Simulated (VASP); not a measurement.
InGa14As16 (a cell with a defect), 31 atoms in the cell. The cell holds a defect, 31 atoms: a = 9.812 Å, b = 9.812 Å, c = 9.812 Å, α = 109.47°, β = 109.47°, γ = 109.47°. 

| Item | Value |
| --- | --- |
| Program | VASP 6.6.1 |
| Task | single point |
| Functional | HSE06 |
| Potentials or basis | VASP PAW PBE potentials, release 64 (In_d, Ga_d, As) |
| Cutoff | 400 eV |
| k mesh | 1 × 1 × 1, shifted |
| Occupations | fermi-dirac, width 0.01 eV |
| Spin | no spin polarisation |
| Dipole correction | no |
| Grid for exact exchange (PRECFOCK) | Fast |
| Charge | -3 |
| Further INCAR settings | LREAL = Auto; ALGO = Normal; EDIFF = 1e-06; NBANDS = 158; NELECT = 278.0 |
| Share of exact exchange | 0.25 |
| Screening parameter | 0.2079 1/Å |

Potentials or basis: VASP PAW PBE potentials, release 64 (In_d, Ga_d, As).

Launch:

```bash
$ cat potpaw_PBE.64/In_d/POTCAR potpaw_PBE.64/Ga_d/POTCAR potpaw_PBE.64/As/POTCAR > POTCAR
$ cp INCAR.step1 INCAR
$ mpirun -np 1 vasp_std > vasp.out
$ cp INCAR.step2 INCAR
$ mpirun -np 1 vasp_std > vasp.out
```

Hardware: 1 thread of Intel Xeon 8259CL, with other jobs on the host.

Q: Estimate the wall time of this run.

A: Wall time 69 min on 1 thread of Intel Xeon 8259CL, with other jobs on the host, peak memory 0.85 GiB. Counts: k points 1.
